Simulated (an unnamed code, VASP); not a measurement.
## SnF3: VASP beside the unnamed code

```
Sn F
1.0
     0.00000    4.35228    4.35228
     4.35228    0.00000    4.35228
     4.35228    4.35228    0.00000
Sn F
2 6
Direct
  0.00000 0.00000 0.00000
  0.50000 0.50000 0.50000
  0.72730 0.27270 0.27270
  0.27270 0.72730 0.27270
  0.27270 0.72730 0.72730
  0.72730 0.27270 0.72730
  0.27270 0.27270 0.72730
  0.72730 0.72730 0.27270
```

Alike in both runs: functional r2SCAN; k mesh 4 × 4 × 4; occupations gaussian, width 0.02 eV; no spin polarisation.

The unnamed code relaxed the structure, and its values are those at the end. VASP's run is a single point on that final structure, the one shown.

|  | VASP | unnamed code |
| --- | --- | --- |
| version | VASP 6.6.1 | unnamed code |
| potentials or method | VASP PAW PBE potentials, release 64 (Sn_d, F_h) | scalar-relativistic, plane waves, PAW |
| plane-wave cutoff (eV) | 1490 | 500 |
| valence electrons in the cell | 70 | 70 |

```csv
,VASP,unnamed code,unnamed code less VASP
gap on the k mesh at the Fermi level (eV),3.42,3.39,-0.035
least direct gap on the mesh (eV),3.96,3.92,-0.037
pressure (GPa),0.3,0.0,-0.36
rms of the force components (eV/Å),0.053,0.003,-0.0496
```

VASP's potentials were made for PBE, not for r2SCAN. With one functional, cell and mesh, what is left measures potentials, basis and numerics.

Run times:

- unnamed code: 9.6 s of wall time on 2 threads of an Arm Neoverse V1, started by `dft run input.yaml --threads 2 --pin off --max-ram 5120MiB --backend cpu --events-out ev --progress --plain --runs-dir out`.

Each run was timed once on a shared host, so it is rough. The unnamed code's time covers its whole relaxation, of 2 steps. The unnamed code was a development build. These times show the scale of the cost.
